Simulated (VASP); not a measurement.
A run of VASP 6.6.1:

INCAR

```
PREC = Accurate ; ENCUT = 500
EDIFF = 1E-6 ; ISMEAR = -1
SIGMA = 0.05 ; LREAL = F
LASPH = T ; NELM = 120
ALGO = Normal ; ISIF = 2
LWAVE = F ; LCHARG = F
GGA = PS ; NBANDS = 10
GGA_COMPAT = F
```

KPOINTS

```
regular mesh
0
Gamma
  9 9 9
```

Contents of POSCAR:

```
Rb
1.0
   -3.1022355000      3.1022355000      2.4769614512
    3.1022355000     -3.1022355000      2.4769614512
    3.1022355000      3.1022355000     -2.4769614512
Rb
1
Direct
    0.0000000000      0.0000000000      0.0000000000
```

Potentials or basis: VASP PAW PBE potentials, release 64 (Rb_sv).

Launch:

```bash
$ cat potpaw_PBE.64/Rb_sv/POTCAR > POTCAR
$ mpirun -np 1 vasp_std > vasp.out
```

Hardware: 1 thread of Intel Xeon 8481C, with other jobs on the host.

Estimate the wall time of this run.

Wall time 44 s on 1 thread of Intel Xeon 8481C, with other jobs on the host, peak memory 0.26 GiB. Counts: scf iterations 10, k points 75.
